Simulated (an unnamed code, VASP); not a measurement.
## Two plane-wave programs on Sr

```xyz
4
Lattice="4.1898 0.0000 0.0000 -2.0949 3.6285 0.0000 0.0000 0.0000 13.7120" Properties=species:S:1:pos:R:3 pbc="T T T"
Sr    0.0000    0.0000    0.0000
Sr    0.0000    2.4190    3.4280
Sr    0.0000    0.0000    6.8560
Sr    2.0949    1.2095   10.2840
```

Alike in both runs: functional PBEsol; k mesh 12 × 12 × 4; occupations gaussian, width 0.1 eV; no spin polarisation.

The unnamed code relaxed the structure, and its values are those at the end. VASP's run is a single point on that final structure, the one shown.

```csv
,VASP,unnamed code
version,VASP 6.6.1,unnamed code
potentials or method,"VASP PAW PBE potentials, release 64 (Sr_sv)","scalar-relativistic, plane waves, PAW"
plane-wave cutoff (eV),520,420
valence electrons in the cell,40,40
```

```csv
,VASP,unnamed code,unnamed code less VASP
gap on the k mesh at the Fermi level (eV),none,none,-
pressure (GPa),0.0,0.0,-0.01
```

VASP's potentials were made for PBE, not for PBEsol. A gap of «none» marks a metal or a gap that the smearing closes. With one functional, cell and mesh, what is left measures potentials, basis and numerics.

Time and hardware:

|  | unnamed code | VASP |
| --- | --- | --- |
| wall time | 127 s | not given |
| run on | 1 thread | 1 core |
| processor | Intel Xeon at 2.5 GHz (Skylake/Cascade Lake) | Intel Xeon Platinum 8259CL (Skylake/Cascade Lake) |
| launch command | `dft run input.yaml --threads 1 --pin off --max-ram 2560MiB --backend cpu --events-out ev --progress --plain --runs-dir out` | `mpirun -np 1 vasp_std > vasp.out` |

Each time is that of a single run on a host shared with other jobs, which can slow it. The unnamed code's time covers its whole relaxation, of 4 steps. The unnamed code was a development build. These times show the scale of the cost.
